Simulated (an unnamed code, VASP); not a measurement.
# Ir: VASP beside the unnamed code

INCAR

```
SYSTEM = Ir
PREC     = Accurate       ! precision mode
ENCUT    = 520            ! plane-wave cutoff, eV
EDIFF    = 1E-6           ! SCF threshold, eV
ISMEAR   = 0              ! smearing method
SIGMA    = 0.1            ! smearing width, eV
LREAL    = .FALSE.        ! projectors in reciprocal space
LASPH    = .TRUE.         ! aspherical terms in the spheres
NELM     = 80             ! most SCF steps
ALGO     = Fast           ! electronic algorithm
ISIF     = 2              ! what is computed and relaxed
LWAVE    = .FALSE.        ! write WAVECAR
LCHARG   = .TRUE.         ! write CHGCAR
GGA      = PE             ! functional
LELF     = .TRUE.         ! ELF
LVHAR    = .TRUE.       
NBANDS   = 20             ! bands
```

File KPOINTS:

```
Automatic mesh
0
G
  30 30 14
  0 0 0
```

Contents of POSCAR:

```
Ir
1.0
    2.7363708924      0.0000000000      0.0000000000
   -1.3681854462      2.3697667070      0.0000000000
    0.0000000000      0.0000000000      6.7063174468
Ir
3
Direct
    0.0000000000      0.0000000000      0.0000000000
    0.3333333333      0.6666666667      0.3333333333
    0.6666666667      0.3333333333      0.6666666667
```

Input for the unnamed code:

```yaml
crystal:
  lattice:
    - [2.7363708924, 0.0, 0.0]
    - [-1.3681854462, 2.369766707, 0.0]
    - [0.0, 0.0, 6.7063174468]
  atoms:
    - { symbol: Ir, position: [0.0, 0.0, 0.0] }
    - { symbol: Ir, position: [0.3333333333, 0.6666666667, 0.3333333333] }
    - { symbol: Ir, position: [0.6666666667, 0.3333333333, 0.6666666667] }
basis:
  ecutwfc: 420
kpoints:
  mp_grid: { grid: [30, 30, 14] }
hamiltonian:
  xc: pbe
scf:
  occupations: { method: gaussian, width: 0.1 }
output:
  forces: true
  stress: true
  eigenvalues: true
```

Alike in both runs: task single point; functional PBE; k mesh 30 × 30 × 14; occupations gaussian, width 0.1 eV; no spin polarisation.

```csv
,VASP,unnamed code
version,VASP 6.6.1,unnamed code
potentials or method,"VASP PAW PBE potentials, release 64 (Ir)","scalar-relativistic, plane waves, PAW"
plane-wave cutoff (eV),520,420
valence electrons in the cell,27,51
```

The unnamed code gave:

| Property | Result |
| --- | --- |
| gap on the k mesh at the Fermi level (eV) | none |
| pressure (GPa) | 0.0 |
| traceless stress, the component that is largest in VASP (GPa) | -0.17 |

Question: Estimate VASP's values.

Answer: gap on the k mesh at the Fermi level (eV): none; pressure (GPa): 0.5; traceless stress, the component that is largest in VASP (GPa): -0.17.

A gap of «none» marks a metal or a gap that the smearing closes. With one functional, cell and mesh, what is left measures potentials, basis and numerics. VASP's potentials hold 27 valence electrons a cell and the unnamed code's 51, so a difference there can come from the potentials and not from the codes.

Neither program's run includes spin-orbit coupling.

Time and hardware:

|  | VASP | unnamed code |
| --- | --- | --- |
| wall time | not given | 118 s |
| run on | 1 core | 1 thread |
| processor | AMD EPYC 9R45 (Zen 5) | AMD EPYC (Zen 3) |
| launch command | `mpirun -np 1 vasp_std > vasp.out` | `dft run input.yaml --threads 1 --pin off --max-ram 2560MiB --backend cpu --events-out ev --progress --plain --runs-dir out` |

Each time is that of a single run on a shared host, so it is rough. A time includes anything else that the run computed. The unnamed code was a development build.
